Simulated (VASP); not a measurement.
Here is a VASP 6.6.1 calculation.

The input INCAR:

```
PREC = Accurate ; ENCUT = 520
EDIFF = 1E-6 ; ISMEAR = 0
SIGMA = 0.05 ; LREAL = Auto
LASPH = T ; NELM = 150
ALGO = Normal ; ISIF = 2
LWAVE = F ; LCHARG = F
ISPIN = 2 ; MAGMOM = 0 0 0 0 0 0 0 0 0 0 0 0 0 0 0 0 0 0 0 0 0 0 0 0 0 0 0 0 0 0 0 0 0 0 0 0 0 0 0 0 0 0 0 0 0 0 0 0 0 0 0 0 0 0 0 0 0 0 0 0 0 0 1
LORBIT = 11 ; GGA = PE
IBRION = 2 ; NSW = 80
EDIFFG = -0.03 ; LUSENCCL = F
```

KPOINTS

```
Automatic mesh
0
Gamma
  1 1 1
```

File POSCAR:

```
Si32PC30
1.0
    8.7079860000      0.0000000000      0.0000000000
    0.0000000000      8.7079860000      0.0000000000
    0.0000000000      0.0000000000      8.7079860000
Si C P
32 30 1
Direct
    0.6250000400      0.1250000100      0.1250000100
    0.8750000500      0.3750000200      0.1250000100
    0.8750000500      0.1250000100      0.3750000200
    0.1250000100      0.1250000100      0.1250000100
    0.3750000200      0.3750000200      0.1250000100
    0.6250000400      0.6250000400      0.1250000100
    0.8750000500      0.8750000500      0.1250000100
    0.3750000200      0.1250000100      0.3750000200
    0.6250000400      0.3750000200      0.3750000200
    0.8750000500      0.6250000400      0.3750000200
    0.6250000400      0.1250000100      0.6250000400
    0.8750000500      0.3750000200      0.6250000400
    0.8750000500      0.1250000100      0.8750000500
    0.1250000100      0.6250000400      0.1250000100
    0.3750000200      0.8750000500      0.1250000100
    0.1250000100      0.3750000200      0.3750000200
    0.3750000200      0.6250000400      0.3750000200
    0.6250000400      0.8750000500      0.3750000200
    0.1250000100      0.1250000100      0.6250000400
    0.3750000200      0.3750000200      0.6250000400
    0.6250000400      0.6250000400      0.6250000400
    0.8750000500      0.8750000500      0.6250000400
    0.3750000200      0.1250000100      0.8750000500
    0.6250000400      0.3750000200      0.8750000500
    0.8750000500      0.6250000400      0.8750000500
    0.1250000100      0.8750000500      0.3750000200
    0.1250000100      0.6250000400      0.6250000400
    0.3750000200      0.8750000500      0.6250000400
    0.1250000100      0.3750000200      0.8750000500
    0.3750000200      0.6250000400      0.8750000500
    0.6250000400      0.8750000500      0.8750000500
    0.1250000100      0.8750000500      0.8750000500
    0.5000000300      0.0000000000      0.0000000000
    0.7500000400      0.2500000100      0.0000000000
    0.7500000400      0.0000000000      0.2500000100
    0.0000000000      0.0000000000      0.0000000000
    0.2500000100      0.2500000100      0.0000000000
    0.5000000300      0.5000000300      0.0000000000
    0.7500000400      0.7500000400      0.0000000000
    0.2500000100      0.0000000000      0.2500000100
    0.7500000400      0.5000000300      0.2500000100
    0.5000000300      0.0000000000      0.5000000300
    0.7500000400      0.2500000100      0.5000000300
    0.7500000400      0.0000000000      0.7500000400
    0.0000000000      0.5000000300      0.0000000000
    0.2500000100      0.7500000400      0.0000000000
    0.0000000000      0.2500000100      0.2500000100
    0.5000000300      0.7500000400      0.2500000100
    0.0000000000      0.0000000000      0.5000000300
    0.2500000100      0.2500000100      0.5000000300
    0.5000000300      0.5000000300      0.5000000300
    0.7500000400      0.7500000400      0.5000000300
    0.2500000100      0.0000000000      0.7500000400
    0.5000000300      0.2500000100      0.7500000400
    0.7500000400      0.5000000300      0.7500000400
    0.0000000000      0.7500000400      0.2500000100
    0.0000000000      0.5000000300      0.5000000300
    0.2500000100      0.7500000400      0.5000000300
    0.0000000000      0.2500000100      0.7500000400
    0.2500000100      0.5000000300      0.7500000400
    0.5000000300      0.7500000400      0.7500000400
    0.0000000000      0.7500000400      0.7500000400
    0.2500000100      0.5000000300      0.2500000100
```

Potentials or basis: VASP PAW PBE potentials, release 64 (Si, C, P).

Launch:

```bash
$ cat potpaw_PBE.64/Si/POTCAR potpaw_PBE.64/C/POTCAR potpaw_PBE.64/P/POTCAR > POTCAR
$ mpirun -np 1 vasp_gam > vasp.out
```

(1) Estimate the energy gained by relaxing.

(2) Predict the net moment.

(3) Estimate the site moments.

Answers

(1) 86.2 meV/atom.

(2) 1.00 μB per cell.

(3) Si +0.01, +0.00, +0.02 (each value once); C +0.01, +0.00, -0.00 (each value once); P +0.00 μB.

Caveat: the k points lie up to 0.72 Å⁻¹ apart.

The PBE relaxation behind this (63 atoms in its input) took 43 min of wall time on one NVIDIA H100 GPU, with one MPI rank of AMD EPYC 7R13 (Zen 3). The host and GPU were shared with other jobs.
